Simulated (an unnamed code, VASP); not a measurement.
Cu3O2 in VASP and in the unnamed code

```
Cu O
1.0
    -1.93545    1.93545    3.58849
     1.93545   -1.93545    3.58849
     1.93545    1.93545   -3.58849
Cu O
3 2
Cartesian
  1.9354 0.0000 1.7942
  0.0000 1.9354 1.7942
  0.0000 0.0000 0.0000
  1.9354 0.0000 0.0000
  0.0000 1.9354 0.0000
```

Alike in both runs: task single point; functional LDA; k mesh 14 × 14 × 14; occupations gaussian, width 0.15 eV; no spin polarisation.

```csv
,VASP,unnamed code
version,VASP 6.6.1,unnamed code
potentials or method,"VASP PAW LDA potentials, release 64 (Cu, O), cutoff 520 eV","scalar-relativistic, plane waves, PAW"
valence electrons in the cell,45,69
```

|  | VASP | unnamed code | unnamed code less VASP |
| --- | --- | --- | --- |
| gap on the k mesh at the Fermi level (eV) | none | none | - |
| pressure (GPa) | 4.1 | 2.6 | -1.44 |
| traceless stress, the component that is largest in VASP (GPa) | 0.78 | -0.61 | -1.393 |

LDA's correlation is that of Perdew and Zunger in VASP and of Perdew and Wang (1992) in the unnamed code. A gap of «none» marks a metal or a gap that the smearing closes. VASP's potentials hold 45 valence electrons a cell and the unnamed code's 69, so a difference there can come from the potentials and not from the codes.

Time and hardware:

|  | VASP | unnamed code |
| --- | --- | --- |
| wall time | not given | 28 s |
| run on | 1 core | 4 threads |
| processor | Intel Xeon Platinum 8375C (Ice Lake) | Arm Neoverse N1 |
| launch command | `mpirun -np 1 vasp_std > vasp.out` | `dft run input.yaml --threads 4 --pin off --max-ram 8192MiB --backend cpu --events-out ev --progress --plain --runs-dir out` |

Each run was timed once on a shared host, so it is rough. A run may also have computed things that aren't shown. The unnamed code was a development build.
